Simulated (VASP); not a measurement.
# GdN (Fm-3m) in VASP: further runs, part 2 of 2

VASP 6.6.1. The steps go on from the part before.

### Step 3. Single point, r2SCAN

POSCAR

```
GdN
1.0
    0.0000000000      2.4865793985      2.4865793985
    2.4865793985      0.0000000000      2.4865793985
    2.4865793985      2.4865793985      0.0000000000
Gd N
1 1
Direct
    0.0000000000      0.0000000000      0.0000000000
    0.5000000000      0.5000000000      0.5000000000
```

INCAR.step1

```
ALGO = All
EDIFF = 1E-5
ENCUT = 880
GGA = PE
GGA_COMPAT = False
ISEARCH = 1
ISMEAR = 0
KPAR = 4
LASPH = True
LCHARG = False
LMAXMIX = 6
LREAL = False
LWAVE = True
NBANDS = 18
NELM = 300
PREC = Accurate
SIGMA = 0.05
```

INCAR.step2

```
ALGO = All
EDIFF = 1E-6
ENCUT = 880
GGA_COMPAT = False
ISEARCH = 1
ISIF = 2
ISMEAR = 0
ISTART = 1
KPAR = 4
LASPH = True
LCHARG = False
LMAXMIX = 6
LMIXTAU = True
LREAL = False
LWAVE = False
METAGGA = R2SCAN
NBANDS = 18
NELM = 300
PREC = Accurate
SIGMA = 0.05
```

KPOINTS

```
k-points
0
Gamma
  12 12 12
```

Potentials or basis: VASP PAW PBE potentials, release 64 (Gd, N).

On the command line:

```
> cat potpaw_PBE.64/Gd/POTCAR potpaw_PBE.64/N/POTCAR > POTCAR
> cp INCAR.step1 INCAR
> mpirun -np 4 vasp_std > vasp.out
> cp INCAR.step2 INCAR
> mpirun -np 4 vasp_std > vasp.out
```

OUTCAR:

```text
EDIFF = 1E-6
   ENCUT = 880
   ISIF = 2
   ISMEAR = 0
   ISTART = 1
   LASPH = True
   LREAL = False
   METAGGA = R2SCAN
   NELM = 300
   PREC = Accurate

 ion  position               nearest neighbor table
   1  0.000  0.000  0.000-   2 2.49   2 2.49   2 2.49   2 2.49   2 2.49   2 2.49
   2  0.500  0.500  0.500-   1 2.49   1 2.49   1 2.49   1 2.49   1 2.49   1 2.49

  LATTYP: Found a face centered cubic cell.
 ALAT       =     4.9731587970

  Lattice vectors:

 A1 = (   0.0000000000,   2.4865793985,   2.4865793985)
 A2 = (   2.4865793985,   0.0000000000,   2.4865793985)
 A3 = (   2.4865793985,   2.4865793985,   0.0000000000)

Analysis of symmetry for initial positions (statically):
=====================================================================
 Subroutine PRICEL returns:
 Original cell was already a primitive cell.

 Routine SETGRP: Setting up the symmetry group for a
 face centered cubic supercell.

 Subroutine GETGRP returns: Found 48 space group operations
 (whereof 48 operations were pure point group operations)
 out of a pool of 48 trial point group operations.

The static configuration has the point symmetry O_h .

Analysis of symmetry for dynamics (positions and initial velocities):
=====================================================================
 Subroutine PRICEL returns:
 Original cell was already a primitive cell.

 Routine SETGRP: Setting up the symmetry group for a
 face centered cubic supercell.

 Subroutine GETGRP returns: Found 48 space group operations
 (whereof 48 operations were pure point group operations)
 out of a pool of 48 trial point group operations.

The dynamic configuration has the point symmetry O_h .

 Subroutine INISYM returns: Found 48 space group operations
 (whereof 48 operations are pure point group operations),
 and found     1 'primitive' translations

[... 109 lines left out ...]
   ISMEAR =     0;   SIGMA  =   0.05  broadening in eV -4-tet -1-fermi 0-gaus
   EFERMI_NEDOS =   21; number of points for ismear=-14 and -15
   IALGO  =     58    algorithm
   IMIX   =      4    mixing-type and parameters
     AMIX     =   0.40;   BMIX     =  1.00
     AMIX_MAG =   1.60;   BMIX_MAG =  1.00
  volume/ion in A,a.u.               =      15.37       103.75
  Fermi-wavevector in a.u.,A,eV,Ry     =   1.486067  2.808260 30.047048  2.208396
  Thomas-Fermi vector in A             =   2.599400
   LORBIT       =      0    0 simple, 1 ext, 2 COOP (PROOUT), +10 PAW based schemes
   METAGGA = R2SCAN    functional components
   LHFCALC =     F    Hartree Fock is set to
   AEXX    =    0.0000 exact exchange contribution
   IVDW    =     0    specifies the selected vdW correction
   LEPSILON=     F    determine dielectric tensor
   LRPA    =     F    only Hartree local field effects (RPA)
 non-spin polarized calculation
 Gauss-broadening in eV      SIGMA  =   0.05
  energy-cutoff  :      880.00
  volume of cell :       30.75
 maximum number of plane-waves:      1853
 NGX is ok and might be reduce to    36

 number of electron      23.0000003 magnetization

 Free energy of the ion-electron system (eV)
  ---------------------------------------------------
  ext. energy  EPLUGINS =         0.00000000
  ---------------------------------------------------
  free energy    TOTEN  =       -44.71472045 eV

  energy without entropy =      -44.68325370  energy(sigma->0) =      -44.69898707

 E-fermi :   4.1646     XC(G=0): -12.3405

 val. band max:        4.1638956272   @ k =   0.5000   0.3333   0.0000
 cond. band min:       4.1644298685   @ k =  -0.4167   0.5000   0.0833
 fundamental gap:      0.0005342413
 Fermi energy:         4.1645969595

 k-point     1 :       0.0000    0.0000    0.0000
  band No.  band energies     occupation
      1     -39.4111      2.00000
      2     -16.3178      2.00000
      3     -16.3169      2.00000
      4     -16.3169      2.00000
      5     -10.2247      2.00000
      6       2.3789      2.00000
[... 481 lines left out ...]
      5      -8.7038      2.00000
      6       0.0142      2.00000
[... 10 lines left out ...]
     17       9.5419      0.00000
     18      10.6997      0.00000

 [... further k-points ...]

------------------------ aborting loop because EDIFF is reached ----------------------------------------

  FORCE on cell =-STRESS in cart. coord.  units (eV):
  Direction    XX          YY          ZZ          XY          YZ          ZX
  --------------------------------------------------------------------------------------
  -------------------------------------------------------------------------------------
  Total       -0.9007647     -0.9007647     -0.9007647     -0.0000000     -0.0000000      0.0000000
  in kB      -46.9337187    -46.9337187    -46.9337187     -0.0000000     -0.0000000      0.0000000
  external PRESSURE =     -46.9337187 kB  Pullay stress =       0.0000000 kB

 VOLUME and BASIS-vectors are now :
 -----------------------------------------------------------------------------
  energy-cutoff  :      880.00
  volume of cell :       30.75
      direct lattice vectors                 reciprocal lattice vectors
     0.000000000  2.486579398  2.486579398    -0.201079443  0.201079443  0.201079443
     2.486579398  0.000000000  2.486579398     0.201079443 -0.201079443  0.201079443
     2.486579398  2.486579398  0.000000000     0.201079443  0.201079443 -0.201079443

 POSITION                                       TOTAL-FORCE (eV/Angst)
 -----------------------------------------------------------------------------------
      0.00000      0.00000      0.00000         0.000000      0.000000     -0.000000
      2.48658      2.48658      2.48658        -0.000000     -0.000000      0.000000
 -----------------------------------------------------------------------------------
    total drift:                                0.000000      0.000000      0.000000

  FREE ENERGIE OF THE ION-ELECTRON SYSTEM (eV)
  ---------------------------------------------------
  free  energy   TOTEN  =       -44.7147204494 eV

  energy  without entropy=      -44.6832534174  energy(sigma->0) =      -44.69898693
```

OSZICAR.step1:

```text
N       E                     dE             d eps       ncg     rms           ort
DAV:   1     0.156705566125E+03    0.15671E+03   -0.13792E+04  1296   0.113E+04
DAV:   2     0.113410352031E+02   -0.14536E+03   -0.13555E+03  1296   0.458E+02
DAV:   3    -0.171057692903E+02   -0.28447E+02   -0.27047E+02  1296   0.195E+02
DAV:   4    -0.198300334203E+02   -0.27243E+01   -0.26396E+01  1296   0.554E+01
[... 15 lines left out ...]
CGA:  63    -0.154146143859E+02   -0.11634E-04   -0.11556E-04  1296   0.162E-04   0.217E-06
 trl  64    -0.154146454701E+02   -0.31084E-04   -0.37601E-04  1296   0.165E-04   0.688E-05
SDA:  65    -0.154146361424E+02   -0.21756E-04   -0.37601E-04  1296   0.446E-03  -0.759E-04
CGA:  66    -0.154146581414E+02   -0.21999E-04   -0.12205E-03  1296   0.533E-04  -0.614E-05
CGA:  67    -0.154146624881E+02   -0.43467E-05   -0.44121E-05  1296   0.857E-05   0.123E-05
   1 F= -.15414662E+02 E0= -.15390729E+02  d E =-.478679E-01
```

Wall time 7.9 min (4 MPI ranks of AMD EPYC 7R13 (Zen 3), shared host); peak memory 0.35 GiB.

Results:

- Free energy: -44.7147 eV
- Pressure: -4.7 GPa
- Band gap on the k mesh: zero (an odd number of electrons rules out a gap without spin polarisation)

Caveat: the cell stands under tension; the PAW data sets were made with another functional, which shifts forces and pressure a little; spin-orbit coupling is left out, which moves the levels of the heavy elements; an odd number of electrons without spin polarisation forces a metal; a magnetic or distorted state may lie lower; the run has no spin polarisation; semilocal functionals describe open f shells poorly, which spoils levels, moments and volumes.

The gap in the log of VASP goes by the Fermi energy; the results here count the filled bands.